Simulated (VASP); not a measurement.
# Sc3Al (Pm-3m) in VASP: single point with LDA

Aim: the single point of Sc3Al with LDA.

All numbers are computed with VASP 6.6.1; they aren't measurements. Logs are shortened: lines on timing, memory, paths and dates and some standing lists are left out, and cuts for length are marked.

## (1) The cell of the first run

Symmetry: Pm-3m, No. 221, cubic system. The conventional cell has a = 4.317 Å, b = 4.317 Å, c = 4.317 Å, α = 90.00°, β = 90.00°, γ = 90.00°. Within 4.0 Å of Sc (site symmetry 4/mmm) lie 8 Sc at 3.05 Å and 4 Al at 3.05 Å. Al (site symmetry m-3m) has 12 Sc at 3.05 Å within 4.0 Å.

## (2) Single point, LDA

The input, INCAR:

```
ALGO = Normal
EDIFF = 1E-6
ENCUT = 500
GGA = CA
GGA_COMPAT = False
ISIF = 2
ISMEAR = -1
LASPH = True
LCHARG = True
LELF = True
LREAL = False
LVHAR = True
LWAVE = False
NBANDS = 26
NELM = 120
PREC = Accurate
SIGMA = 0.05
```

The input, KPOINTS:

```
k-points
0
Gamma
  5 5 5
```

The input, POSCAR:

```
Sc3Al
1.0
    4.3170783103      0.0000000000      0.0000000000
    0.0000000000      4.3170783103      0.0000000000
    0.0000000000      0.0000000000      4.3170783103
Sc Al
3 1
Direct
    0.5000000000      0.0000000000      0.5000000000
    0.0000000000      0.5000000000      0.5000000000
    0.5000000000      0.5000000000      0.0000000000
    0.0000000000      0.0000000000      0.0000000000
```

Potentials or basis: VASP PAW LDA potentials, release 64 (Sc_sv, Al).

Run with:

```bash
$ cat potpaw_LDA.64/Sc_sv/POTCAR potpaw_LDA.64/Al/POTCAR > POTCAR
$ mpirun -np 1 vasp_std > vasp.out
```

OUTCAR:

```text
EDIFF = 1E-6
   ENCUT = 500
   GGA = CA
   ISIF = 2
   ISMEAR = -1
   LASPH = True
   LREAL = False
   NELM = 120
   PREC = Accurate

 ion  position               nearest neighbor table
   1  0.500  0.000  0.500-   2 3.05   3 3.05   4 3.05   3 3.05   4 3.05   2 3.05   3 3.05   3 3.05
                             2 3.05   4 3.05   4 3.05   2 3.05
   2  0.000  0.500  0.500-   1 3.05   3 3.05   4 3.05   3 3.05   4 3.05   1 3.05   4 3.05   4 3.05
                             1 3.05   3 3.05   3 3.05   1 3.05
   3  0.500  0.500  0.000-   1 3.05   2 3.05   4 3.05   1 3.05   2 3.05   1 3.05   4 3.05   1 3.05
                             2 3.05   4 3.05   2 3.05   4 3.05
   4  0.000  0.000  0.000-   1 3.05   2 3.05   3 3.05   1 3.05   2 3.05   2 3.05   3 3.05   2 3.05
                             1 3.05   3 3.05   1 3.05   3 3.05

  LATTYP: Found a simple cubic cell.
 ALAT       =     4.3170783103

  Lattice vectors:

 A1 = (   4.3170783103,   0.0000000000,   0.0000000000)
 A2 = (   0.0000000000,   4.3170783103,   0.0000000000)
 A3 = (   0.0000000000,   0.0000000000,   4.3170783103)

Analysis of symmetry for initial positions (statically):
=====================================================================
 Subroutine PRICEL returns:
 Original cell was already a primitive cell.

 Routine SETGRP: Setting up the symmetry group for a
 simple cubic supercell.

 Subroutine GETGRP returns: Found 48 space group operations
 (whereof 48 operations were pure point group operations)
 out of a pool of 48 trial point group operations.

The static configuration has the point symmetry O_h .

Analysis of symmetry for dynamics (positions and initial velocities):
=====================================================================
 Subroutine PRICEL returns:
 Original cell was already a primitive cell.

 Routine SETGRP: Setting up the symmetry group for a
 simple cubic supercell.

 Subroutine GETGRP returns: Found 48 space group operations
 (whereof 48 operations were pure point group operations)
 out of a pool of 48 trial point group operations.

The dynamic configuration has the point symmetry O_h .

 Subroutine INISYM returns: Found 48 space group operations
 (whereof 48 operations are pure point group operations),
 and found     1 'primitive' translations

----------------------------------------------------------------------------------------

                                     Primitive cell

  volume of cell :      80.4581

  direct lattice vectors                    reciprocal lattice vectors
     4.317078310  0.000000000  0.000000000     0.231638142  0.000000000  0.000000000
     0.000000000  4.317078310  0.000000000     0.000000000  0.231638142  0.000000000
     0.000000000  0.000000000  4.317078310     0.000000000  0.000000000  0.231638142

  length of vectors
     4.317078310  4.317078310  4.317078310     0.231638142  0.231638142  0.231638142

  position of ions in fractional coordinates (direct lattice)
     0.500000000  0.000000000  0.500000000
     0.000000000  0.500000000  0.500000000
     0.500000000  0.500000000  0.000000000
     0.000000000  0.000000000  0.000000000

  ion indices of the primitive-cell ions
   primitive index   ion index
                 1           1
                 2           2
                 3           3
                 4           4

----------------------------------------------------------------------------------------

 KPOINTS: k-points

Automatic generation of k-mesh.
 Grid dimensions read from file:
 generate k-points for:    5    5    5

 Generating k-lattice:

  Cartesian coordinates                     Fractional coordinates (reciprocal lattice)
     0.046327628  0.000000000  0.000000000     0.200000000  0.000000000  0.000000000
     0.000000000  0.046327628  0.000000000     0.000000000  0.200000000  0.000000000
     0.000000000  0.000000000  0.046327628     0.000000000  0.000000000  0.200000000

  Length of vectors
     0.046327628  0.046327628  0.046327628

  Shift w.r.t. Gamma in fractional coordinates (k-lattice)
     0.000000000  0.000000000  0.000000000

 Subroutine IBZKPT returns following result:
 ===========================================

 Found     10 irreducible k-points:

 Following reciprocal coordinates:
            Coordinates               Weight
  0.000000  0.000000  0.000000      1.000000
  0.200000  0.000000  0.000000      6.000000
  0.400000  0.000000  0.000000      6.000000
  0.200000  0.200000  0.000000     12.000000
  0.400000  0.200000  0.000000     24.000000
  0.400000  0.400000  0.000000     12.000000
  0.200000  0.200000  0.200000      8.000000
  0.400000  0.200000  0.200000     24.000000
  0.400000  0.400000  0.200000     24.000000
  0.400000  0.400000  0.400000      8.000000
   k-points           NKPTS =     10   k-points in BZ     NKDIM =     10   number of bands    NBANDS=     26
   number of dos      NEDOS =    301   number of ions     NIONS =      4
   total plane-waves  NPLWV =  32768
   dimension x,y,z NGX =    32 NGY =   32 NGZ =   32
   dimension x,y,z NGXF=    64 NGYF=   64 NGZF=   64
   ions per type =               3   1
   NGX,Y,Z   is equivalent  to a cutoff of  12.32, 12.32, 12.32 a.u.
   NGXF,Y,Z  is equivalent  to a cutoff of  24.65, 24.65, 24.65 a.u.
 SYSTEM =  unknown system
   PREC   = accura    normal or accurate (medium, high low for compatibility)
   ISTART =      0    job   : 0-new  1-cont  2-samecut
   ICHARG =      2    charge: 1-file 2-atom 10-const
   ISPIN  =      1    spin polarized calculation?
   LNONCOLLINEAR =      F non collinear calculations
   LSORBIT =      F    spin-orbit coupling
   LASPH  =      T    aspherical Exc in radial PAW
   ENCUT  =  500.0 eV  36.75 Ry    6.06 a.u.   7.87  7.87  7.87*2*pi/ulx,y,z
   NELM   =    120;   NELMIN=  2; NELMDL= -5     # of ELM steps
   EDIFF  = 0.1E-05   stopping-criterion for ELM
   LREAL  =      F    real-space projection
   EDIFFG = 0.1E-04   stopping-criterion for IOM
   NSW    =      0    number of steps for IOM
   IBRION =     -1    ionic relax: 0-MD 1-quasi-New 2-CG
   NFREE  =      0    steps in history (QN), initial steepest desc. (CG)
   ISIF   =      2    stress and relaxation
   ISYM   =      2    0-nonsym 1-usesym 2-fastsym
   POTIM  = 0.5000    time-step for ionic-motion
   TEBEG  =    0.0;   TEEND  =   0.0 temperature during run
   PSTRESS=    0.0 pullay stress
   NELECT =      36.0000    total number of electrons
   NUPDOWN=      -1.0000    fix difference up-down
   EMIN   =  10.00;   EMAX   =-10.00  energy-range for DOS
   EFERMI =   0.00;   METHOD = LEGACY
   ISMEAR =    -1;   SIGMA  =   0.05  broadening in eV -4-tet -1-fermi 0-gaus
   EFERMI_NEDOS =   21; number of points for ismear=-14 and -15
   IALGO  =     38    algorithm
   IMIX   =      4    mixing-type and parameters
     AMIX     =   0.40;   BMIX     =  1.00
     AMIX_MAG =   1.60;   BMIX_MAG =  1.00
  volume/ion in A,a.u.               =      20.11       135.74
  Fermi-wavevector in a.u.,A,eV,Ry     =   1.252139  2.366199 21.331909  1.567851
  Thomas-Fermi vector in A             =   2.386053
   LORBIT       =      0    0 simple, 1 ext, 2 COOP (PROOUT), +10 PAW based schemes
   GGA     = CA    functional components
   LHFCALC =     F    Hartree Fock is set to
   AEXX    =    0.0000 exact exchange contribution
   IVDW    =     0    specifies the selected vdW correction
   LEPSILON=     F    determine dielectric tensor
   LRPA    =     F    only Hartree local field effects (RPA)
 non-spin polarized calculation
  energy-cutoff  :      500.00
  volume of cell :       80.46
 maximum number of plane-waves:      2052
 NGX is ok and might be reduce to    32

 number of electron      36.0000004 magnetization

 Free energy of the ion-electron system (eV)
  ---------------------------------------------------
  ext. energy  EPLUGINS =         0.00000000
  ---------------------------------------------------
  free energy    TOTEN  =       -25.45923276 eV

  energy without entropy =      -25.39993012  energy(sigma->0) =      -25.42958144

 E-fermi :   4.9917     XC(G=0): -10.6695

 val. band max:        4.9800187634   @ k =   0.4000   0.0000   0.0000
 cond. band min:       5.0627565826   @ k =   0.4000   0.4000   0.2000
 fundamental gap:      0.0827378192
 Fermi energy:         4.9917441122

 k-point     1 :       0.0000    0.0000    0.0000
  band No.  band energies     occupation
      1     -43.6273      2.00000
      2     -43.4834      2.00000
      3     -43.4834      2.00000
      4     -22.8355      2.00000
      5     -22.8355      2.00000
      6     -22.8355      2.00000
[... 18 lines left out ...]
     25       7.4882      0.00000
     26       8.7476      0.00000

 k-point     2 :       0.2000    0.0000    0.0000
  band No.  band energies     occupation
      1     -43.6152      2.00000
      2     -43.4954      2.00000
      3     -43.4832      2.00000
      4     -22.8077      2.00000
      5     -22.8077      2.00000
      6     -22.7925      2.00000
[... 18 lines left out ...]
     25       7.8608      0.00000
     26       8.3334      0.00000

 k-point     3 :       0.4000    0.0000    0.0000
  band No.  band energies     occupation
      1     -43.5871      2.00000
      2     -43.5234      2.00000
      3     -43.4830      2.00000
      4     -22.7501      2.00000
      5     -22.7501      2.00000
      6     -22.6749      2.00000
[... 18 lines left out ...]
     25       7.6960      0.00000
     26       7.7435      0.00000

 k-point     4 :       0.2000    0.2000    0.0000
  band No.  band energies     occupation
      1     -43.6040      2.00000
      2     -43.4998      2.00000
      3     -43.4897      2.00000
      4     -22.8272      2.00000
      5     -22.7790      2.00000
      6     -22.7184      2.00000
[... 18 lines left out ...]
     25       7.9200      0.00000
     26       8.0697      0.00000
[... 90 lines left out ...]
      1     -43.5698      2.00000
      2     -43.5235      2.00000
      3     -43.4994      2.00000
      4     -22.8563      2.00000
      5     -22.6914      2.00000
      6     -22.6788      2.00000
[... 18 lines left out ...]
     25       7.6218      0.00000
     26       7.8010      0.00000

 k-point     9 :       0.4000    0.4000    0.2000
  band No.  band energies     occupation
      1     -43.5501      2.00000
      2     -43.5260      2.00000
      3     -43.5157      2.00000
      4     -22.9003      2.00000
      5     -22.7623      2.00000
      6     -22.6820      2.00000
[... 18 lines left out ...]
     25       7.4680      0.00000
     26       7.5255      0.00000

 k-point    10 :       0.4000    0.4000    0.4000
  band No.  band energies     occupation
      1     -43.5395      2.00000
      2     -43.5257      2.00000
      3     -43.5257      2.00000
      4     -22.9898      2.00000
      5     -22.7644      2.00000
      6     -22.7597      2.00000
[... 18 lines left out ...]
     25       7.4335      0.00000
     26       7.4496      0.00000

------------------------ aborting loop because EDIFF is reached ----------------------------------------

  FORCE on cell =-STRESS in cart. coord.  units (eV):
  Direction    XX          YY          ZZ          XY          YZ          ZX
  --------------------------------------------------------------------------------------
  -------------------------------------------------------------------------------------
  Total        0.0598387      0.0598387      0.0598387     -0.0000000     -0.0000000      0.0000000
  in kB        1.1915783      1.1915783      1.1915783     -0.0000000     -0.0000000      0.0000000
  external PRESSURE =       1.1915783 kB  Pullay stress =       0.0000000 kB

 VOLUME and BASIS-vectors are now :
 -----------------------------------------------------------------------------
  energy-cutoff  :      500.00
  volume of cell :       80.46
      direct lattice vectors                 reciprocal lattice vectors
     4.317078310  0.000000000  0.000000000     0.231638142  0.000000000  0.000000000
     0.000000000  4.317078310  0.000000000     0.000000000  0.231638142  0.000000000
     0.000000000  0.000000000  4.317078310     0.000000000  0.000000000  0.231638142

 POSITION                                       TOTAL-FORCE (eV/Angst)
 -----------------------------------------------------------------------------------
      2.15854      0.00000      2.15854         0.000000      0.000000      0.000000
      0.00000      2.15854      2.15854         0.000000      0.000000      0.000000
      2.15854      2.15854      0.00000         0.000000      0.000000      0.000000
      0.00000      0.00000      0.00000         0.000000      0.000000      0.000000
 -----------------------------------------------------------------------------------
    total drift:                                0.000000     -0.000000     -0.000000

  FREE ENERGIE OF THE ION-ELECTRON SYSTEM (eV)
  ---------------------------------------------------
  free  energy   TOTEN  =       -25.4592327607 eV

  energy  without entropy=      -25.3999301189  energy(sigma->0) =      -25.42958144
```

Run time: 12 s. Hardware: 1 thread of Intel Xeon 8481C, shared host; peak memory 0.15 GiB.

What came out:

| Item | Value |
| --- | --- |
| Free energy | -25.4592 eV |
| Pressure | 0.1 GPa |
| Band gap on the k mesh | zero (bands 18 and 19 overlap by 0.76 eV) |

The gap in the log of VASP goes by the Fermi energy; the results here count the filled bands.